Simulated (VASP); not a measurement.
BP: single point with r2SCAN

BP:

```
B P
1.0
     0.00000    4.31085    4.31085
     4.31085    0.00000    4.31085
     4.31085    4.31085    0.00000
B P
8 8
Direct
  0.95728 0.04800 0.94867
  0.94051 0.02434 0.48447
  0.07600 0.44993 0.95501
  0.03522 0.48994 0.46978
  0.50277 0.98264 0.03115
  0.54316 0.01304 0.48554
  0.47118 0.56958 0.00954
  0.48935 0.55579 0.48240
  0.26641 0.22671 0.23880
  0.24611 0.23617 0.71874
  0.25737 0.72989 0.28245
  0.23241 0.74673 0.80085
  0.75036 0.28006 0.23200
  0.72125 0.24883 0.74083
  0.75398 0.75435 0.27155
  0.76670 0.73075 0.76136
```

```
Program                : VASP 6.6.1
Task                   : single point
Functional             : r2SCAN
Potentials or basis    : VASP PAW PBE potentials, release 64 (B, P)
Cutoff                 : 520 eV
k mesh                 : 4 × 4 × 4
Occupations            : fermi-dirac, width 0.052 eV
Spin                   : no spin polarisation
Dipole correction      : no
Further INCAR settings : LREAL = Auto; ALGO = Normal; EDIFF = 1e-06; NBANDS = 46
```

The pressure is 7.8 GPa, the largest force is 1.725 eV/Å and the band gap on the k mesh is zero (band 32 reaches 10.12 eV, above the bottom of band 33 at 9.26 eV).

Forces on the atoms (eV/Å):
```
B   -0.129  0.319  0.247
B    0.140  0.477  0.094
B    0.545 -0.499  0.351
B   -0.077 -0.489 -0.140
B   -0.757  0.158  0.934
B   -0.223  0.211  0.428
B   -1.090 -0.279 -0.149
B    0.405  1.589  0.535
P    0.742 -0.595 -0.186
P    0.346 -0.062 -0.917
P    1.646 -0.212  0.235
P   -0.928  0.106 -0.749
P   -1.046 -0.534 -0.235
P   -1.087 -0.478 -0.967
P    1.351  0.187  0.120
P    0.162  0.102  0.399
```

Stress tensor (GPa, compression positive):
```
 4.43  2.15  0.68
 2.15 10.88 -0.05
 0.68 -0.05  8.00
```

Levels at points of the mesh, in eV from the Fermi level:
```csv
k point,band 28,band 29,band 30,band 31,band 32,band 33,band 34,band 35,band 36,band 37
"(0.00, 0.00, 0.00)",-0.45,-0.26,0.05,0.32,0.40,0.69,0.95,1.02,1.32,1.70
"(0.50, 0.00, 0.00)",-2.61,-1.52,-0.93,-0.53,-0.08,-0.04,0.31,0.37,0.69,1.05
"(0.00, 0.50, 0.00)",-2.80,-1.41,-0.79,-0.50,-0.27,-0.08,0.27,0.56,0.83,0.96
"(0.00, 0.00, 0.50)",-2.47,-1.27,-1.04,-0.59,-0.42,0.02,0.28,0.63,0.90,1.25
"(0.50, 0.50, 0.50)",-2.39,-1.33,-0.92,-0.49,-0.20,0.19,0.29,0.39,0.51,1.14
"(0.50, 0.50, 0.00)",-2.05,-1.40,-1.11,-0.71,-0.47,-0.12,0.83,1.65,2.06,2.24
"(0.00, 0.50, 0.50)",-1.96,-0.90,-0.88,-0.68,-0.65,-0.46,0.01,1.61,1.93,2.12
"(0.50, 0.00, 0.50)",-2.07,-1.18,-1.00,-0.84,-0.51,-0.15,0.21,1.62,1.95,2.34
```

It took 17 min on 1 thread of AMD EPYC 9R45 96-Core Processor (Zen 5) (shared host), peak memory 0.39 GiB.

Caveat: the PAW data sets were made with another functional, which shifts forces and pressure a little.
